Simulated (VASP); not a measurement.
# MoSeS in VASP: single point with LDA

Aim: the single point of MoSeS with LDA.

Program: VASP 6.6.1. These are calculated values, not measurements. Logs are shortened: lines on timing, memory, paths and dates and some standing lists are left out, and cuts for length are marked.

### Step 1. The cell of the first run

The cell holds a slab with vacuum, 3 atoms: a = 3.200 Å, b = 3.200 Å, c = 25.780 Å, α = 90.00°, β = 90.00°, γ = 120.00°.

### Step 2. Single point, LDA

Input file INCAR:

```
SYSTEM = MoSeS
PREC = Accurate
ENCUT = 400
EDIFF = 1E-6
ISMEAR = 0
SIGMA = 0.04
LREAL = .FALSE.
LASPH = .TRUE.
NELM = 120
ALGO = Normal
ISIF = 2
LWAVE = .FALSE.
LCHARG = .FALSE.
LDIPOL = .TRUE.
IDIPOL = 3
DIPOL = 0.5 0.5 0.354
GGA = CA
NBANDS = 20
GGA_COMPAT = .FALSE.
NELMDL = -8
```

Input file KPOINTS:

```
regular mesh
0
G
  12 12 1
  0 0 0
```

Input file POSCAR:

```
MoSeS
1.0
    3.2003250551      0.0000000000      0.0000000000
   -1.6001625275      2.7715627981      0.0000000000
    0.0000000000      0.0000000000     25.7800000000
S Mo Se
1 1 1
Direct
    0.6666666667      0.3333333333      0.2928668997
    0.3333333333      0.6666666667      0.3515354735
    0.6666666667      0.3333333333      0.4168103997
```

Potentials or basis: VASP PAW LDA potentials, release 64 (S, Mo_sv, Se).

On the command line:

```sh
$ cat potpaw_LDA.64/S/POTCAR potpaw_LDA.64/Mo_sv/POTCAR potpaw_LDA.64/Se/POTCAR > POTCAR
$ mpirun -np 1 vasp_std > vasp.out
```

OUTCAR:

```text
SYSTEM = MoSeS
   PREC = Accurate
   ENCUT = 400
   EDIFF = 1E-6
   ISMEAR = 0
   LREAL = .FALSE.
   LASPH = .TRUE.
   NELM = 120
   ISIF = 2
   GGA = CA
   NELMDL = -8

 ion  position               nearest neighbor table
   1  0.667  0.333  0.293-   2 2.39   2 2.39   2 2.39
   2  0.333  0.667  0.352-   1 2.39   1 2.39   1 2.39   3 2.50   3 2.50   3 2.50
   3  0.667  0.333  0.417-   2 2.50   2 2.50   2 2.50

  LATTYP: Found a hexagonal cell.
 ALAT       =     3.2003250551
 C/A-ratio  =     8.0554317315

  Lattice vectors:

 A1 = (   3.2003250551,   0.0000000000,   0.0000000000)
 A2 = (  -1.6001625275,   2.7715627981,   0.0000000000)
 A3 = (   0.0000000000,   0.0000000000,  25.7800000000)

Analysis of symmetry for initial positions (statically):
=====================================================================
 Subroutine PRICEL returns:
 Original cell was already a primitive cell.

 Routine SETGRP: Setting up the symmetry group for a
 hexagonal supercell.

 Subroutine GETGRP returns: Found  6 space group operations
 (whereof  6 operations were pure point group operations)
 out of a pool of 24 trial point group operations.

The static configuration has the point symmetry C_3v.

Analysis of symmetry for dynamics (positions and initial velocities):
=====================================================================
 Subroutine PRICEL returns:
 Original cell was already a primitive cell.

 Routine SETGRP: Setting up the symmetry group for a
 hexagonal supercell.

 Subroutine GETGRP returns: Found  6 space group operations
 (whereof  6 operations were pure point group operations)
 out of a pool of 24 trial point group operations.

The dynamic configuration has the point symmetry C_3v.

 Subroutine INISYM returns: Found  6 space group operations
 (whereof  6 operations are pure point group operations),
 and found     1 'primitive' translations

----------------------------------------------------------------------------------------

                                     Primitive cell

  volume of cell :     228.6661

  direct lattice vectors                    reciprocal lattice vectors
     3.200325055  0.000000000  0.000000000     0.312468260  0.180403634  0.000000000
    -1.600162527  2.771562798  0.000000000     0.000000000  0.360807268  0.000000000
     0.000000000  0.000000000 25.780000000     0.000000000  0.000000000  0.038789760

  length of vectors
     3.200325055  3.200325055 25.780000000     0.360807268  0.360807268  0.038789760

  position of ions in fractional coordinates (direct lattice)
     0.666666667  0.333333333  0.292866900
     0.333333333  0.666666667  0.351535474
     0.666666667  0.333333333  0.416810400

  ion indices of the primitive-cell ions
   primitive index   ion index
                 1           1
                 2           2
                 3           3

----------------------------------------------------------------------------------------

 KPOINTS: regular mesh

Automatic generation of k-mesh.
 Grid dimensions read from file:
 generate k-points for:   12   12    1

 Generating k-lattice:

  Cartesian coordinates                     Fractional coordinates (reciprocal lattice)
     0.026039022  0.015033636  0.000000000     0.083333333 -0.000000000  0.000000000
     0.000000000  0.030067272  0.000000000     0.000000000  0.083333333  0.000000000
     0.000000000  0.000000000  0.038789760     0.000000000  0.000000000  1.000000000

  Length of vectors
     0.030067272  0.030067272  0.038789760

  Shift w.r.t. Gamma in fractional coordinates (k-lattice)
     0.000000000  0.000000000  0.000000000

 Subroutine IBZKPT returns following result:
 ===========================================

 Found     19 irreducible k-points:

 Following reciprocal coordinates:
            Coordinates               Weight
  0.000000  0.000000  0.000000      1.000000
  0.083333  0.000000  0.000000      6.000000
  0.166667  0.000000  0.000000      6.000000
  0.250000  0.000000  0.000000      6.000000
  0.333333  0.000000  0.000000      6.000000
  0.416667  0.000000  0.000000      6.000000
[... 11 lines left out ...]
  0.333333  0.250000  0.000000     12.000000
  0.333333  0.333333  0.000000      2.000000
   k-points           NKPTS =     19   k-points in BZ     NKDIM =     19   number of bands    NBANDS=     20
   number of dos      NEDOS =    301   number of ions     NIONS =      3
   total plane-waves  NPLWV =  96768
   dimension x,y,z NGX =    24 NGY =   24 NGZ =  168
   dimension x,y,z NGXF=    48 NGYF=   48 NGZF=  336
   ions per type =               1   1   1
   NGX,Y,Z   is equivalent  to a cutoff of  12.47, 12.47, 10.83 a.u.
   NGXF,Y,Z  is equivalent  to a cutoff of  24.93, 24.93, 21.67 a.u.
 SYSTEM =  MoSeS
   PREC   = accura    normal or accurate (medium, high low for compatibility)
   ISTART =      0    job   : 0-new  1-cont  2-samecut
   ICHARG =      2    charge: 1-file 2-atom 10-const
   ISPIN  =      1    spin polarized calculation?
   LNONCOLLINEAR =      F non collinear calculations
   LSORBIT =      F    spin-orbit coupling
   LASPH  =      T    aspherical Exc in radial PAW
   ENCUT  =  400.0 eV  29.40 Ry    5.42 a.u.   5.22  5.22 42.04*2*pi/ulx,y,z
   NELM   =    120;   NELMIN=  2; NELMDL= -8     # of ELM steps
   EDIFF  = 0.1E-05   stopping-criterion for ELM
   LREAL  =      F    real-space projection
   EDIFFG = 0.1E-04   stopping-criterion for IOM
   NSW    =      0    number of steps for IOM
   IBRION =     -1    ionic relax: 0-MD 1-quasi-New 2-CG
   NFREE  =      0    steps in history (QN), initial steepest desc. (CG)
   ISIF   =      2    stress and relaxation
   ISYM   =      2    0-nonsym 1-usesym 2-fastsym
   POTIM  = 0.5000    time-step for ionic-motion
   TEBEG  =    0.0;   TEEND  =   0.0 temperature during run
   PSTRESS=    0.0 pullay stress
   NELECT =      26.0000    total number of electrons
   NUPDOWN=      -1.0000    fix difference up-down
   EMIN   =  10.00;   EMAX   =-10.00  energy-range for DOS
   EFERMI =   0.00;   METHOD = LEGACY
   ISMEAR =     0;   SIGMA  =   0.04  broadening in eV -4-tet -1-fermi 0-gaus
   EFERMI_NEDOS =   21; number of points for ismear=-14 and -15
   IALGO  =     38    algorithm
   IMIX   =      4    mixing-type and parameters
     AMIX     =   0.40;   BMIX     =  1.00
     AMIX_MAG =   1.60;   BMIX_MAG =  1.00
  volume/ion in A,a.u.               =      76.22       514.37
  Fermi-wavevector in a.u.,A,eV,Ry     =   0.793107  1.498756  8.558329  0.629019
  Thomas-Fermi vector in A             =   1.898978
   LORBIT       =      0    0 simple, 1 ext, 2 COOP (PROOUT), +10 PAW based schemes
   GGA     = CA    functional components
   LHFCALC =     F    Hartree Fock is set to
   AEXX    =    0.0000 exact exchange contribution
   IVDW    =     0    specifies the selected vdW correction
   LEPSILON=     F    determine dielectric tensor
   LRPA    =     F    only Hartree local field effects (RPA)
 non-spin polarized calculation
 Gauss-broadening in eV      SIGMA  =   0.04
  energy-cutoff  :      400.00
  volume of cell :      228.67
 maximum number of plane-waves:      4192
 NGX is ok and might be reduce to    24
   NGX = 11   NGY = 11   NGZ = 85

 dipolmoment           0.000000      0.000000      0.000017 electrons x Angstroem

 number of electron      25.9999998 magnetization

 dipolmoment           0.000000      0.000000     -0.033946 electrons x Angstroem

 Free energy of the ion-electron system (eV)
  ---------------------------------------------------
  ext. energy  EPLUGINS =         0.00000000
  ---------------------------------------------------
  free energy    TOTEN  =       -23.40991167 eV

  energy without entropy =      -23.40991167  energy(sigma->0) =      -23.40991167

 E-fermi :  -2.4979     XC(G=0):  -3.1258

 val. band max:       -2.8753283223   @ k =   0.3333   0.3333   0.0000
 cond. band min:      -1.1853745585   @ k =   0.3333   0.3333   0.0000
 fundamental gap:      1.6899537638
 Fermi energy:        -2.4979043255

 k-point     1 :       0.0000    0.0000    0.0000
  band No.  band energies     occupation
      1     -63.2470      2.00000
      2     -37.6359      2.00000
      3     -37.3867      2.00000
      4     -37.3867      2.00000
      5     -17.2430      2.00000
      6     -15.8071      2.00000
[... 12 lines left out ...]
     19       2.9117      0.00000
     20       3.0167      0.00000

 k-point     2 :       0.0833    0.0000    0.0000
  band No.  band energies     occupation
      1     -63.2445      2.00000
      2     -37.6308      2.00000
      3     -37.4118      2.00000
      4     -37.3923      2.00000
      5     -17.1385      2.00000
      6     -15.7568      2.00000
[... 12 lines left out ...]
     19       3.0940      0.00000
     20       3.1617      0.00000

 k-point     3 :       0.1667    0.0000    0.0000
  band No.  band energies     occupation
      1     -63.2378      2.00000
      2     -37.6168      2.00000
      3     -37.4799      2.00000
      4     -37.4078      2.00000
      5     -16.8398      2.00000
      6     -15.6136      2.00000
[... 12 lines left out ...]
     19       3.4941      0.00000
     20       3.5755      0.00000

 k-point     4 :       0.2500    0.0000    0.0000
  band No.  band energies     occupation
      1     -63.2287      2.00000
      2     -37.5978      2.00000
      3     -37.5718      2.00000
      4     -37.4291      2.00000
      5     -16.3934      2.00000
      6     -15.4020      2.00000
[... 12 lines left out ...]
     19       4.0534      0.00000
     20       4.2366      0.00000

 k-point     5 :       0.3333    0.0000    0.0000
  band No.  band energies     occupation
      1     -63.2195      2.00000
      2     -37.6623      2.00000
      3     -37.5785      2.00000
      4     -37.4502      2.00000
      5     -15.8861      2.00000
      6     -15.1656      2.00000
[... 12 lines left out ...]
     19       4.6020      0.00000
     20       4.8402      0.00000

 k-point     6 :       0.4167    0.0000    0.0000
  band No.  band energies     occupation
      1     -63.2128      2.00000
      2     -37.7278      2.00000
      3     -37.5645      2.00000
      4     -37.4655      2.00000
      5     -15.4610      2.00000
      6     -14.9672      2.00000
[... 12 lines left out ...]
     19       4.6545      0.00000
     20       4.8649      0.00000

 k-point     7 :       0.5000    0.0000    0.0000
  band No.  band energies     occupation
      1     -63.2103      2.00000
      2     -37.7515      2.00000
      3     -37.5594      2.00000
      4     -37.4712      2.00000
      5     -15.2924      2.00000
      6     -14.8844      2.00000
[... 12 lines left out ...]
     19       4.8638      0.00000
     20       5.1202      0.00000
[... 162 lines left out ...]
 k-point    15 :       0.3333    0.1667    0.0000
  band No.  band energies     occupation
      1     -63.2103      2.00000
      2     -37.7060      2.00000
      3     -37.5593      2.00000
      4     -37.5182      2.00000
      5     -15.3145      2.00000
      6     -14.8768      2.00000
[... 12 lines left out ...]
     19       5.3070      0.00000
     20       5.8310      0.00000

 k-point    16 :       0.4167    0.1667    0.0000
  band No.  band energies     occupation
      1     -63.2082      2.00000
      2     -37.7219      2.00000
      3     -37.5549      2.00000
      4     -37.5281      2.00000
      5     -15.1680      2.00000
      6     -14.7985      2.00000
[... 12 lines left out ...]
     19       5.8085      0.00000
     20       6.2689      0.00000

 k-point    17 :       0.2500    0.2500    0.0000
  band No.  band energies     occupation
      1     -63.2103      2.00000
      2     -37.6846      2.00000
      3     -37.5593      2.00000
      4     -37.5401      2.00000
      5     -15.3219      2.00000
      6     -14.8741      2.00000
[... 12 lines left out ...]
     19       5.2953      0.00000
     20       5.6331      0.00000

 k-point    18 :       0.3333    0.2500    0.0000
  band No.  band energies     occupation
      1     -63.2070      2.00000
      2     -37.6892      2.00000
      3     -37.5765      2.00000
      4     -37.5523      2.00000
      5     -15.0957      2.00000
      6     -14.7467      2.00000
[... 12 lines left out ...]
     19       5.1079      0.00000
     20       6.1704      0.00000

 k-point    19 :       0.3333    0.3333    0.0000
  band No.  band energies     occupation
      1     -63.2057      2.00000
      2     -37.6624      2.00000
      3     -37.6183      2.00000
      4     -37.5497      2.00000
      5     -15.0152      2.00000
      6     -14.6944      2.00000
[... 12 lines left out ...]
     19       4.3370      0.00000
     20       6.5161      0.00000

------------------------ aborting loop because EDIFF is reached ----------------------------------------

 vacuum level on the upper side and lower side of the slab       (xc-potential included)        -0.346         0.330

  FORCE on cell =-STRESS in cart. coord.  units (eV):
  Direction    XX          YY          ZZ          XY          YZ          ZX
  --------------------------------------------------------------------------------------
  -------------------------------------------------------------------------------------
  Total       -0.4907389     -0.4907389      0.0634882     -0.0000000      0.0000000      0.0000000
  in kB       -3.4384233     -3.4384233      0.4448379     -0.0000000      0.0000000      0.0000000
  external PRESSURE =      -2.1440029 kB  Pullay stress =       0.0000000 kB

 VOLUME and BASIS-vectors are now :
 -----------------------------------------------------------------------------
  energy-cutoff  :      400.00
  volume of cell :      228.67
      direct lattice vectors                 reciprocal lattice vectors
     3.200325055  0.000000000  0.000000000     0.312468260  0.180403634  0.000000000
    -1.600162527  2.771562798  0.000000000     0.000000000  0.360807268  0.000000000
     0.000000000  0.000000000 25.780000000     0.000000000  0.000000000  0.038789760

 POSITION                                       TOTAL-FORCE (eV/Angst)
 -----------------------------------------------------------------------------------
      1.60016      0.92385      7.55011         0.000000      0.000000     -0.014165
     -0.00000      1.84771      9.06258         0.000000     -0.000000     -0.067923
      1.60016      0.92385     10.74537         0.000000      0.000000      0.082088
 -----------------------------------------------------------------------------------
    total drift:                                0.000000      0.000000     -0.000288

  FREE ENERGIE OF THE ION-ELECTRON SYSTEM (eV)
  ---------------------------------------------------
  free  energy   TOTEN  =       -23.4099116696 eV

  energy  without entropy=      -23.4099116696  energy(sigma->0) =      -23.40991167

 vacuum level on the upper side and lower side of the slab         2.683         3.375
```

It took 85 s on 1 thread of Intel Xeon (Emerald Rapids), shared host; peak memory 0.26 GiB.

Results:

| Item | Value |
| --- | --- |
| Free energy | -23.4099 eV |
| Largest force | 0.082 eV/Å |
| Band gap on the k mesh | 1.69 eV |

Forces on the atoms (eV/Å):
```
S    0.000  0.000 -0.014
Mo   0.000  0.000 -0.068
Se   0.000  0.000  0.082
```
